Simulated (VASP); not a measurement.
Runs of VASP 6.6.1 on MgO2. The structure is that of space group R-3m (No. 166), or close to it. The cells are those of the table. 

```tsv
cell	gap on the mesh (eV)	pressure (GPa)	largest force (eV/Å)
a = 4.054 Å, angles 47.9°, 3 atoms	1.79	-12.2	0.51
a = 3.977 Å, angles 48.9°, 3 atoms	2.26	-8.7	0.09
a = 3.824 Å, angles 50.9°, 3 atoms	2.92	0.8	1.92
a = 4.076 Å, angles 48.8°, 3 atoms	1.84	(b)	0.31
a = 3.856 Å, angles 47.9°, 3 atoms	(c)	6.4	0.21
a = 4.131 Å, angles 46.9°, 3 atoms	1.37	-15.0	0.94
a = 3.779 Å, angles 48.9°, 3 atoms	(a)	13.0	1.19
a = 3.878 Å, angles 48.9°, 3 atoms	(d)	0.3	0.58
a = 4.153 Å, angles 47.9°, 3 atoms	1.43	-17.4	0.77
```

Alike in all rows: task single point; level PBEsol; potentials or basis VASP PAW PBE potentials, release 64 (Mg_sv, O); no spin polarisation; k mesh 12 × 12 × 12; cutoff (eV) 840; smearing gaussian 0.05 eV.

Problem. Estimate the missing entries.

Solution. (a) 3.26; (b) -14.9; (c) 2.68; (d) 2.74.

Caveats: the PAW data sets were made with another functional, which shifts forces and pressure a little; the cell stands under tension (at least some runs); the stress differs along the axes, from -17 to -10 GPa (at least some runs); the stress differs along the axes, from -9 to 21 GPa (at least some runs); the cell stands under pressure (at least some runs); the stress differs along the axes, from -26 to -10 GPa (at least some runs); the stress differs along the axes, from 6 to 27 GPa (at least some runs).

A k mesh can miss the band edges.

Time and hardware: 9 timed runs behind this (PBEsol single point; inputs of 3 atoms) took 2.4 to 5.1 min of wall time each (median 3.9 min), on one MPI rank of various AMD EPYC and Intel Xeon processors. Launch command: `mpirun -np 1 vasp_std > vasp.out`. The hosts were shared with other jobs, which can slow a run.
